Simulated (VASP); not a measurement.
Input of a VASP 6.6.1 run:

File INCAR:

```
PREC     = Accurate       # precision mode
ENCUT    = 500            # plane-wave cutoff, eV
EDIFF    = 1E-7           # SCF threshold, eV
ISMEAR   = 0              # smearing method
SIGMA    = 0.1            # smearing width, eV
LREAL    = F              # projectors in reciprocal space
LASPH    = T              # aspherical terms in the spheres
NELM     = 120            # most SCF steps
ALGO     = Normal         # electronic algorithm
ISIF     = 3              # what is computed and relaxed
LWAVE    = F              # write WAVECAR
LCHARG   = F              # write CHGCAR
GGA      = PE             # functional
IBRION   = 2              # ionic algorithm
NSW      = 90             # ionic steps
EDIFFG   = -0.04          # ionic threshold
GGA_COMPAT= F            
NELMIN   = 4
```

File KPOINTS:

```
regular mesh
0
Gamma
  6 6 4
```

POSCAR

```
SiB5
1.0
    4.2396728300      0.0000000000      0.0000000000
   -2.1198364100      3.6716643700      0.0000000000
    0.0000000000      0.0000000000      4.0653462400
Si B
1 5
Direct
    0.0000000000      0.0000000000      0.5000000000
    0.3333333300      0.6666666700      0.3031837700
    0.3333333300      0.6666666700      0.6968162300
    0.6666666700      0.3333333300      0.6968162300
    0.6666666700      0.3333333300      0.3031837700
    0.0000000000      0.0000000000      0.0000000000
```

Potentials or basis: VASP PAW PBE potentials, release 64 (Si, B).

Launch:

```sh
$ cat potpaw_PBE.64/Si/POTCAR potpaw_PBE.64/B/POTCAR > POTCAR
$ mpirun -np 1 vasp_std > vasp.out
```

Q: What does it give for the space group after relaxing (to 0.1 Å)?

A: P6/mmm (No. 191).

Q: What does it give for the relaxed volume?

A: 8.27 Å³/atom.

Q: Estimate the relaxed cell.

A: a = 3.983 Å, b = 3.983 Å, c = 3.614 Å, α = 90.00°, β = 90.00°, γ = 120.00°.

Final structure:
```
Si B
1.0
     3.98257    0.00000    0.00000
    -1.99129    3.44901    0.00000
     0.00000    0.00000    3.61412
Si B
1 5
Cartesian
  -1.9913 3.4490 1.8071
  0.0000 2.2993 0.8977
  0.0000 2.2993 2.7164
  1.9913 1.1497 2.7164
  1.9913 1.1497 0.8977
  -1.9913 3.4490 0.0000
```

Caveat: the k points lie up to 0.43 Å⁻¹ apart in the final cell; the volume moved by over 15 % at a fixed basis, so the end points are rough; the highest band is partly filled, so the run has too few bands.

The PBE cell relaxation behind this (6 atoms in its input) took 1.8 min (wall time) on one MPI rank of Intel Xeon 8481C. The host was shared with other jobs, which can slow a run.
